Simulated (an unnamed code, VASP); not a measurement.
One calculation of Al3Ni5, two programs

```xyz
8
Lattice="3.2551 -3.6542 0.0000 3.2551 3.6542 0.0000 0.0000 0.0000 3.6829" Properties=species:S:1:pos:R:3 pbc="T T T"
Al    3.2551    0.0000    0.0000
Al    3.2551   -2.0483    1.8415
Al    3.2551    2.0483    1.8415
Ni    0.0000    0.0000    0.0000
Ni    1.6275    1.8271    0.0000
Ni    1.6275   -1.8271    0.0000
Ni    1.8018    0.0000    1.8415
Ni    4.7084    0.0000    1.8415
```

Alike in both runs: functional LDA; k mesh 8 × 8 × 10; occupations gaussian, width 0.1 eV; no spin polarisation.

The unnamed code relaxed the structure, and its values are those at the end. VASP's run is a single point on that final structure, the one shown.

|  | VASP | unnamed code |
| --- | --- | --- |
| version | VASP 6.6.1 | unnamed code |
| potentials or method | VASP PAW LDA potentials, release 64 (Al, Ni), cutoff 520 eV | scalar-relativistic, plane waves, PAW |
| valence electrons in the cell | 59 | 99 |

|  | VASP | unnamed code | unnamed code less VASP |
| --- | --- | --- | --- |
| gap on the k mesh at the Fermi level (eV) | none | none | - |
| pressure (GPa) | 0.4 | 0.0 | -0.36 |
| rms of the force components (eV/Å) | 0.003 | 0.000 | -0.0027 |

LDA's correlation is that of Perdew and Zunger in VASP and of Perdew and Wang (1992) in the unnamed code. A gap of «none» marks a metal or a gap that the smearing closes. VASP's potentials hold 59 valence electrons a cell and the unnamed code's 99, so a difference there can come from the potentials and not from the codes.

Time and hardware:

|  | unnamed code | VASP |
| --- | --- | --- |
| wall time | 195 s | not given |
| run on | 2 threads | 1 core |
| processor | Intel Xeon at 2.5 GHz (Skylake/Cascade Lake) | virtual AMD Turin |
| launch command | `dft run input.yaml --threads 2 --pin off --max-ram 5120MiB --backend cpu --events-out ev --progress --plain --runs-dir out` | `mpirun -np 1 vasp_std > vasp.out` |

Each time is that of a single run on a host shared with other jobs, which can slow it. The unnamed code's time covers its whole relaxation, of 5 steps. The unnamed code was a development build. These times show the scale of the cost.
